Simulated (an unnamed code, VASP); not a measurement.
**TlZnP2 in VASP and in the unnamed code**

```
CELL_PARAMETERS angstrom
0.00000 0.00000 5.82881
3.74656 -3.74656 2.91440
3.74656 3.74656 -2.91440
ATOMIC_POSITIONS crystal
Tl 0.25000 0.00000 0.00000
Tl 0.75000 0.00000 0.00000
P 0.66670 0.50000 0.83340
P 0.16670 0.16660 0.50000
P 0.33330 0.50000 0.16660
P 0.83330 0.83340 0.50000
Zn 0.75000 0.50000 0.50000
Zn 0.25000 0.50000 0.50000
```

Alike in both runs: task single point; functional HSE06; k mesh 3 × 3 × 3; occupations methfessel-paxton of order 1, width 0.0423 eV; no spin polarisation.

|  | VASP | unnamed code |
| --- | --- | --- |
| version | VASP 6.6.1 | unnamed code |
| potentials or method | VASP PAW PBE potentials, release 64 (Tl_d, P, Zn) | PAW plane waves |
| plane-wave cutoff (eV) | 520 | 420 |
| valence electrons in the cell | 70 | 70 |

The unnamed code gave:

```
pressure (GPa)                                                : 4.1
traceless stress, the component that is largest in VASP (GPa) : 1.87
rms of the force components (eV/Å)                            : 0.573
```

Question: Estimate VASP's values.

Answer: Pressure (GPa): 4.1; traceless stress, the component that is largest in VASP (GPa): 1.86; rms of the force components (eV/Å): 0.573.

Atom by atom the forces differ by 0.000 eV/Å (rms over components). The unnamed code's warnings: filled band counts differ across k points, stress exchange threshold loose, stress scf threshold loose.

The k mesh is coarse, so the values compare programs but aren't converged. Neither program's run includes spin-orbit coupling.
